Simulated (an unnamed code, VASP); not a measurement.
## One calculation of MnIr, two programs

INCAR

```
PREC = Accurate
ENCUT = 500
EDIFF = 1E-6
ISMEAR = -1
SIGMA = 0.1
LREAL = F
LASPH = T
NELM = 200
ALGO = Normal
ISIF = 2
LWAVE = F
LCHARG = F
ISPIN = 2
MAGMOM = 1.6 -1.6 0 0
LORBIT = 11
LMAXMIX = 4
GGA = CA
NBANDS = 34
GGA_COMPAT = F
```

KPOINTS

```
Automatic mesh
0
Gamma
  11 11 4
```

Contents of POSCAR:

```
MnIr
1.0
    2.7258966415      0.0000000000      0.0000000000
    0.0000000000      2.7258966415      0.0000000000
    0.0000000000      0.0000000000      7.2860000000
Mn Ir
2 2
Direct
    0.5000000000      0.5000000000      0.2500000000
    0.5000000000      0.5000000000      0.7500000000
    0.0000000000      0.0000000000      0.0000000000
    0.0000000000      0.0000000000      0.5000000000
```

Input for the unnamed code:

```yaml
crystal:
  lattice:
    - [2.7258966415, 0.0, 0.0]
    - [0.0, 2.7258966415, 0.0]
    - [0.0, 0.0, 7.286]
  atoms:
    - { symbol: Mn, position: [0.5, 0.5, 0.25], spin: 1.6 }
    - { symbol: Mn, position: [0.5, 0.5, 0.75], spin: -1.6 }
    - { symbol: Ir, position: [0.0, 0.0, 0.0] }
    - { symbol: Ir, position: [0.0, 0.0, 0.5] }
magnetization:
  spin_polarized: true
kpoints:
  mp_grid: { grid: [11, 11, 4] }
scf:
  occupations: { method: fermi_dirac, width: 0.1 }
  lower_state_search: "off"
hamiltonian:
  xc: lda
  pseudopotentials: { kind: paw }
output:
  eigenvalues: false
  eigenstates:
    nscf_kmesh: { grid: [11, 11, 4] }
    top_band: c44
    exchange_couplings: { magnetic: [{ species: Mn }] }
```

Alike in both runs: task single point; functional LDA; k mesh 11 × 11 × 4; occupations fermi-dirac, width 0.1 eV; collinear spin.

|  | VASP | unnamed code |
| --- | --- | --- |
| version | VASP 6.6.1 | unnamed code |
| potentials or method | VASP PAW LDA potentials, release 64 (Mn_pv, Ir) | PAW with the unnamed code's default frozen-core files, scalar-relativistic |
| plane-wave cutoff (eV) | 500 | 420 |
| valence electrons in the cell | 44 | 64 |

The unnamed code gave:

| Quantity | Value |
| --- | --- |
| net moment per atom (μB) | 0.00 |
| size of the moment on the site where the two differ most (μB) | 1.64 |

**Question.** Which values does VASP return?

**Answer.** net moment per atom (μB): 0.00; size of the moment on the site where the two differ most (μB): 1.40.

LDA's correlation is that of Perdew and Zunger in VASP and of Perdew and Wang (1992) in the unnamed code. Site moments also hang on the region over which each program counts them. VASP's potentials hold 44 valence electrons a cell and the unnamed code's 64, so a difference there can come from the potentials and not from the codes.

Neither program's run includes spin-orbit coupling.

How long it took:

- unnamed code: 288 s of wall time on 2 threads of an Arm Neoverse V2, started by `dft run input.yaml --threads 2 --pin off --max-ram 6144MiB --backend cpu --events-out ev --progress --plain --runs-dir out`.

Each time is that of a single run on a host shared with other jobs, which can slow it. A run may also have computed things that aren't shown. The unnamed code was a development build. These times show the scale of the cost.
